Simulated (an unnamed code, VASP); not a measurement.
# One calculation of TaF3, two programs

Contents of INCAR:

```
PREC = Accurate
ENCUT = 600
EDIFF = 1E-6
ISMEAR = -1
SIGMA = 0.1
LREAL = False
LASPH = True
NELM = 120
ALGO = Normal
ISIF = 2
LWAVE = False
LCHARG = False
GGA = PE
NBANDS = 24
GGA_COMPAT = False
```

KPOINTS

```
Automatic mesh
0
Gamma
  3 3 3
```

The input POSCAR:

```
TaF3
1.0
    3.9012000000      0.0000000000      0.0000000000
    0.0000000000      3.9012000000      0.0000000000
    0.0000000000      0.0000000000      3.9012000000
Ta F
1 3
Direct
   -0.0007119369      0.0000827079      0.0002714107
    0.5044414513      0.0004053054      0.0004832353
   -0.0021257509      0.4975581969     -0.0030824912
    0.0044650415      0.0012487601      0.5000142403
```

Input for the unnamed code:

```yaml
crystal:
  lattice:
    - [3.9012, 0.0, 0.0]
    - [0.0, 3.9012, 0.0]
    - [0.0, 0.0, 3.9012]
  atoms:
    - { symbol: Ta, position: [-0.0007119368569999113, 8.270786226208409e-05, 0.00027141074200375307] }
    - { symbol: F, position: [0.5044414513431988, 0.00040530537791929775, 0.00048323527759668304] }
    - { symbol: F, position: [-0.0021257508869274087, 0.497558196871837, -0.0030824911904098434] }
    - { symbol: F, position: [0.004465041484129282, 0.0012487601263629251, 0.500014240312307] }
kpoints:
  mp_grid:
    grid: [3, 3, 3]
hamiltonian:
  xc: pbe
scf:
  occupations:
    method: fermi_dirac
output:
  forces: true
```

Alike in both runs: task single point; functional PBE; k mesh 3 × 3 × 3; no spin polarisation.

|  | VASP | unnamed code |
| --- | --- | --- |
| version | VASP 6.6.1 | unnamed code |
| potentials or method | VASP PAW PBE potentials, release 64 (Ta_pv, F) | plane waves, PAW |
| plane-wave cutoff (eV) | 600 | 420 |
| occupations | fermi-dirac, width 0.1 eV | fermi-dirac |
| valence electrons in the cell | 32 | 34 |

VASP gave:

```
rms of the force components (eV/Å) : 0.341
```

Which values does the unnamed code return?

rms of the force components (eV/Å): 0.327.

Atom by atom the forces differ by 0.015 eV/Å (rms over components). VASP's potentials hold 32 valence electrons a cell and the unnamed code's 34, so a difference there can come from the potentials and not from the codes.

The k mesh is coarse, so the values compare programs but aren't converged. Spin-orbit coupling is off throughout.
